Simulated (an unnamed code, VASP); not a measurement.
## BeS: VASP beside the unnamed code

Contents of INCAR:

```
SYSTEM = BeS
PREC = Accurate
ENCUT = 600
EDIFF = 1E-7
ISMEAR = 0
SIGMA = 0.15
LREAL = .FALSE.
LASPH = .TRUE.
NELM = 120
ALGO = Normal
ISIF = 3
LWAVE = .FALSE.
LCHARG = .FALSE.
GGA = PE
IBRION = 2
NSW = 36
EDIFFG = -0.08
GGA_COMPAT = .FALSE.
NELMIN = 4
```

The input KPOINTS:

```
Automatic mesh
0
G
  5 5 5
  0 0 0
```

Contents of POSCAR:

```
BeS
1.0
    0.0000000000      2.3200568700      2.3200568700
    2.3200568700      0.0000000000      2.3200568700
    2.3200568700      2.3200568700      0.0000000000
Be S
1 1
Direct
    0.0000000000      0.0000000000      0.0000000000
    0.7500000000      0.7500000000      0.7500000000
```

Input for the unnamed code:

```yaml
crystal:
  lattice:
    - [0.0, 2.32005687, 2.32005687]
    - [2.32005687, 0.0, 2.32005687]
    - [2.32005687, 2.32005687, 0.0]
  atoms:
    - { symbol: Be, position: [0.0, 0.0, 0.0] }
    - { symbol: S, position: [0.75, 0.75, 0.75] }
basis:
  ecutwfc: 420
kpoints:
  mp_grid: { grid: [5, 5, 5] }
hamiltonian:
  xc: pbe
scf:
  occupations: { method: gaussian, width: 0.15 }
  lower_state_search: "off"
output:
  forces: true
  stress: true
  eigenvalues: true
relax:
  adjacent_minimum: "off"
  f_tol: 0.08
  max_steps: 16
  cell: { stress_tol: 0.8 }
```

Change from the starting cell: species swapped into the AlN type (F-43m, No. 216).

Alike in both runs: task relaxation of cell and atoms; functional PBE; k mesh 5 × 5 × 5; occupations gaussian, width 0.15 eV; no spin polarisation.

```csv
,VASP,unnamed code
version,VASP 6.6.1,unnamed code
potentials or method,"VASP PAW PBE potentials, release 64 (Be, S), cutoff 600 eV","scalar-relativistic, plane waves, PAW"
valence electrons in the cell,8,8
```

```csv
,VASP,unnamed code,unnamed code less VASP
"gap on the k mesh at the Fermi level, each at its own relaxed structure (eV)",3.43,3.43,-0.001
relaxed volume (Å³/atom),14.50,14.51,+0.010
relaxed cell length with the largest relative difference (Å),3.449,3.450,+0.0008
```

The k mesh is coarse, so the values compare programs but aren't converged. Noted on VASP's run: the volume moved by over 15 %.

Time and hardware:

- unnamed code: 2.9 s of wall time on 1 thread of an AMD EPYC 7R43 (Zen 3), started by `dft run input.yaml --threads 1 --pin off --max-ram 2560MiB --backend cpu --events-out ev --progress --plain --runs-dir out`.

Each time is that of a single run on a host shared with other jobs, which can slow it. The unnamed code's time covers its whole relaxation, of 5 steps. The unnamed code was a development build.
